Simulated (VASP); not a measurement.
# Pb (Fm-3m) in VASP: single point with LDA

Aim: the single point of Pb with LDA.

Everything below comes from runs of VASP 6.6.1. Logs are shortened: lines on timing, memory, paths and dates and some standing lists are left out, and cuts for length are marked.

## 1. The cell of the first run

The structure is cubic, space group Fm-3m (No. 225). The conventional cell has a = 6.687 Å, b = 6.687 Å, c = 6.687 Å, α = 90.00°, β = 90.00°, γ = 90.00°.

## 2. Single point, LDA

INCAR

```
PREC = Accurate
ENCUT = 500
EDIFF = 1E-6
ISMEAR = -1
SIGMA = 0.15
LREAL = F
LASPH = T
NELM = 120
ALGO = Normal
ISIF = 2
LWAVE = F
LCHARG = T
GGA = CA
LELF = T
LVHAR = T
NBANDS = 13
GGA_COMPAT = F
```

KPOINTS

```
regular mesh
0
Gamma
  6 6 6
```

POSCAR

```
Pb
1.0
    0.0000000000      3.3435000000      3.3435000000
    3.3435000000      0.0000000000      3.3435000000
    3.3435000000      3.3435000000      0.0000000000
Pb
1
Direct
    0.0000000000      0.0000000000      0.0000000000
```

Potentials or basis: VASP PAW LDA potentials, release 64 (Pb_d).

Launch:

```bash
$ cat potpaw_LDA.64/Pb_d/POTCAR > POTCAR
$ mpirun -np 1 vasp_std > vasp.out
```

OUTCAR:

```text
PREC = Accurate
   ENCUT = 500
   EDIFF = 1E-6
   ISMEAR = -1
   LREAL = F
   LASPH = T
   NELM = 120
   ISIF = 2
   GGA = CA

 ion  position               nearest neighbor table
   1  0.000  0.000  0.000-

  LATTYP: Found a face centered cubic cell.
 ALAT       =     6.6870000000

  Lattice vectors:

 A1 = (   0.0000000000,   3.3435000000,   3.3435000000)
 A2 = (   3.3435000000,   0.0000000000,   3.3435000000)
 A3 = (   3.3435000000,   3.3435000000,   0.0000000000)

Analysis of symmetry for initial positions (statically):
=====================================================================
 Subroutine PRICEL returns:
 Original cell was already a primitive cell.

 Routine SETGRP: Setting up the symmetry group for a
 face centered cubic supercell.

 Subroutine GETGRP returns: Found 48 space group operations
 (whereof 48 operations were pure point group operations)
 out of a pool of 48 trial point group operations.

The static configuration has the point symmetry O_h .

Analysis of symmetry for dynamics (positions and initial velocities):
=====================================================================
 Subroutine PRICEL returns:
 Original cell was already a primitive cell.

 Routine SETGRP: Setting up the symmetry group for a
 face centered cubic supercell.

 Subroutine GETGRP returns: Found 48 space group operations
 (whereof 48 operations were pure point group operations)
 out of a pool of 48 trial point group operations.

The dynamic configuration has the point symmetry O_h .

 Subroutine INISYM returns: Found 48 space group operations
 (whereof 48 operations are pure point group operations),
 and found     1 'primitive' translations

----------------------------------------------------------------------------------------

                                     Primitive cell

  volume of cell :      74.7539

  direct lattice vectors                    reciprocal lattice vectors
     0.000000000  3.343500000  3.343500000    -0.149543891  0.149543891  0.149543891
     3.343500000  0.000000000  3.343500000     0.149543891 -0.149543891  0.149543891
     3.343500000  3.343500000  0.000000000     0.149543891  0.149543891 -0.149543891

  length of vectors
     4.728423046  4.728423046  4.728423046     0.259017617  0.259017617  0.259017617

  position of ions in fractional coordinates (direct lattice)
     0.000000000  0.000000000  0.000000000

  ion indices of the primitive-cell ions
   primitive index   ion index
                 1           1

----------------------------------------------------------------------------------------

 KPOINTS: regular mesh

Automatic generation of k-mesh.
 Grid dimensions read from file:
 generate k-points for:    6    6    6

 Generating k-lattice:

  Cartesian coordinates                     Fractional coordinates (reciprocal lattice)
    -0.024923982  0.024923982  0.024923982     0.166666667  0.000000000  0.000000000
     0.024923982 -0.024923982  0.024923982     0.000000000  0.166666667  0.000000000
     0.024923982  0.024923982 -0.024923982     0.000000000  0.000000000  0.166666667

  Length of vectors
     0.043169603  0.043169603  0.043169603

  Shift w.r.t. Gamma in fractional coordinates (k-lattice)
     0.000000000  0.000000000  0.000000000

 Subroutine IBZKPT returns following result:
 ===========================================

 Found     16 irreducible k-points:

 Following reciprocal coordinates:
            Coordinates               Weight
  0.000000  0.000000  0.000000      1.000000
  0.166667  0.000000  0.000000      8.000000
  0.333333  0.000000  0.000000      8.000000
  0.500000  0.000000  0.000000      4.000000
  0.166667  0.166667  0.000000      6.000000
  0.333333  0.166667  0.000000     24.000000
[... 8 lines left out ...]
 -0.333333  0.333333  0.166667     24.000000
 -0.333333  0.500000  0.166667     12.000000
   k-points           NKPTS =     16   k-points in BZ     NKDIM =     16   number of bands    NBANDS=     13
   number of dos      NEDOS =    301   number of ions     NIONS =      1
   total plane-waves  NPLWV =  46656
   dimension x,y,z NGX =    36 NGY =   36 NGZ =   36
   dimension x,y,z NGXF=    72 NGYF=   72 NGZF=   72
   ions per type =               1
   NGX,Y,Z   is equivalent  to a cutoff of  12.66, 12.66, 12.66 a.u.
   NGXF,Y,Z  is equivalent  to a cutoff of  25.31, 25.31, 25.31 a.u.
 SYSTEM =  unknown system
   PREC   = accura    normal or accurate (medium, high low for compatibility)
   ISTART =      0    job   : 0-new  1-cont  2-samecut
   ICHARG =      2    charge: 1-file 2-atom 10-const
   ISPIN  =      1    spin polarized calculation?
   LNONCOLLINEAR =      F non collinear calculations
   LSORBIT =      F    spin-orbit coupling
   LASPH  =      T    aspherical Exc in radial PAW
   ENCUT  =  500.0 eV  36.75 Ry    6.06 a.u.   8.62  8.62  8.62*2*pi/ulx,y,z
   NELM   =    120;   NELMIN=  2; NELMDL= -5     # of ELM steps
   EDIFF  = 0.1E-05   stopping-criterion for ELM
   LREAL  =      F    real-space projection
   EDIFFG = 0.1E-04   stopping-criterion for IOM
   NSW    =      0    number of steps for IOM
   IBRION =     -1    ionic relax: 0-MD 1-quasi-New 2-CG
   NFREE  =      0    steps in history (QN), initial steepest desc. (CG)
   ISIF   =      2    stress and relaxation
   ISYM   =      2    0-nonsym 1-usesym 2-fastsym
   POTIM  = 0.5000    time-step for ionic-motion
   TEBEG  =    0.0;   TEEND  =   0.0 temperature during run
   PSTRESS=    0.0 pullay stress
   NELECT =      14.0000    total number of electrons
   NUPDOWN=      -1.0000    fix difference up-down
   EMIN   =  10.00;   EMAX   =-10.00  energy-range for DOS
   EFERMI =   0.00;   METHOD = LEGACY
   ISMEAR =    -1;   SIGMA  =   0.15  broadening in eV -4-tet -1-fermi 0-gaus
   EFERMI_NEDOS =   21; number of points for ismear=-14 and -15
   IALGO  =     38    algorithm
   IMIX   =      4    mixing-type and parameters
     AMIX     =   0.40;   BMIX     =  1.00
     AMIX_MAG =   1.60;   BMIX_MAG =  1.00
  volume/ion in A,a.u.               =      74.75       504.46
  Fermi-wavevector in a.u.,A,eV,Ry     =   0.936640  1.769994 11.936324  0.877295
  Thomas-Fermi vector in A             =   2.063670
   LORBIT       =      0    0 simple, 1 ext, 2 COOP (PROOUT), +10 PAW based schemes
   GGA     = CA    functional components
   LHFCALC =     F    Hartree Fock is set to
   AEXX    =    0.0000 exact exchange contribution
   IVDW    =     0    specifies the selected vdW correction
   LEPSILON=     F    determine dielectric tensor
   LRPA    =     F    only Hartree local field effects (RPA)
 non-spin polarized calculation
  energy-cutoff  :      500.00
  volume of cell :       74.75
 maximum number of plane-waves:      1917
 NGX is ok and might be reduce to    36

 number of electron      13.9999999 magnetization

 Free energy of the ion-electron system (eV)
  ---------------------------------------------------
  ext. energy  EPLUGINS =         0.00000000
  ---------------------------------------------------
  free energy    TOTEN  =        -2.41414056 eV

  energy without entropy =       -2.32873985  energy(sigma->0) =       -2.37144020

 E-fermi :   0.4124     XC(G=0):  -6.8368

 val. band max:        0.4093843124   @ k =  -0.1667   0.1667   0.0000
 cond. band min:       0.4941366355   @ k =  -0.3333   0.3333   0.1667
 fundamental gap:      0.0847523231
 Fermi energy:         0.4123844485

 k-point     1 :       0.0000    0.0000    0.0000
  band No.  band energies     occupation
      1     -16.9260      2.00000
      2     -16.9260      2.00000
      3     -16.9260      2.00000
      4     -16.9211      2.00000
      5     -16.9211      2.00000
      6      -8.2635      2.00000
      7       2.6977      0.00000
      8       2.6977      0.00000
      9       2.6977      0.00000
     10       4.0461      0.00000
     11       8.2437      0.00000
     12       8.2437      0.00000
     13       8.2437      0.00000

 k-point     2 :       0.1667    0.0000    0.0000
  band No.  band energies     occupation
      1     -16.9254      2.00000
      2     -16.9247      2.00000
      3     -16.9247      2.00000
      4     -16.9205      2.00000
      5     -16.9205      2.00000
      6      -8.1426      2.00000
      7       1.2098      0.00977
      8       2.5670      0.00000
      9       2.5670      0.00000
     10       5.1854      0.00000
     11       7.5386      0.00000
     12       8.4764      0.00000
     13       8.4764      0.00000

 k-point     3 :       0.3333    0.0000    0.0000
  band No.  band energies     occupation
      1     -16.9250      2.00000
      2     -16.9250      2.00000
      3     -16.9241      2.00000
      4     -16.9165      2.00000
      5     -16.9165      2.00000
      6      -7.8713      2.00000
      7      -0.3291      1.98584
      8       2.3384      0.00001
      9       2.3384      0.00001
     10       5.2493      0.00000
     11       8.0367      0.00000
     12       8.0367      0.00000
     13       8.3872      0.00000
[... 177 lines left out ...]
 k-point    15 :      -0.3333    0.3333    0.1667
  band No.  band energies     occupation
      1     -16.9250      2.00000
      2     -16.9225      2.00000
      3     -16.9190      2.00000
      4     -16.9184      2.00000
      5     -16.9136      2.00000
      6      -7.5791      2.00000
      7      -0.3242      1.98537
      8       0.4941      0.73404
      9       1.4352      0.00218
     10       6.2484      0.00000
     11       7.0366      0.00000
     12       8.6332      0.00000
     13       9.1531      0.00000

 k-point    16 :      -0.3333    0.5000    0.1667
  band No.  band energies     occupation
      1     -16.9265      2.00000
      2     -16.9246      2.00000
      3     -16.9170      2.00000
      4     -16.9169      2.00000
      5     -16.9121      2.00000
      6      -7.5315      2.00000
      7      -0.2788      1.98025
      8       0.6091      0.42440
      9       0.9846      0.04313
     10       5.6099      0.00000
     11       6.7083      0.00000
     12       9.0776      0.00000
     13       9.4752      0.00000

------------------------ aborting loop because EDIFF is reached ----------------------------------------

  FORCE on cell =-STRESS in cart. coord.  units (eV):
  Direction    XX          YY          ZZ          XY          YZ          ZX
  --------------------------------------------------------------------------------------
  -------------------------------------------------------------------------------------
  Total       -2.4986770     -2.4986770     -2.4986770      0.0000000     -0.0000000      0.0000000
  in kB      -53.5533592    -53.5533592    -53.5533592      0.0000000     -0.0000000      0.0000000
  external PRESSURE =     -53.5533592 kB  Pullay stress =       0.0000000 kB

 VOLUME and BASIS-vectors are now :
 -----------------------------------------------------------------------------
  energy-cutoff  :      500.00
  volume of cell :       74.75
      direct lattice vectors                 reciprocal lattice vectors
     0.000000000  3.343500000  3.343500000    -0.149543891  0.149543891  0.149543891
     3.343500000  0.000000000  3.343500000     0.149543891 -0.149543891  0.149543891
     3.343500000  3.343500000  0.000000000     0.149543891  0.149543891 -0.149543891

 POSITION                                       TOTAL-FORCE (eV/Angst)
 -----------------------------------------------------------------------------------
      0.00000      0.00000      0.00000         0.000000      0.000000      0.000000
 -----------------------------------------------------------------------------------
    total drift:                               -0.000000     -0.000000      0.000000

  FREE ENERGIE OF THE ION-ELECTRON SYSTEM (eV)
  ---------------------------------------------------
  free  energy   TOTEN  =        -2.4141405578 eV

  energy  without entropy=       -2.3287398485  energy(sigma->0) =       -2.37144020
```

Wall time 12 s (1 thread of Intel Xeon (Emerald Rapids), shared host); peak memory 0.17 GiB.

Results:

```
Free energy            : -2.4141 eV
Pressure               : -5.4 GPa
Band gap on the k mesh : zero (bands 7 and 8 overlap by 2.65 eV)
```

Caveat: the cell stands under tension; spin-orbit coupling is left out, which moves the levels of the heavy elements.

The gap in the log of VASP goes by the Fermi energy; the results here count the filled bands.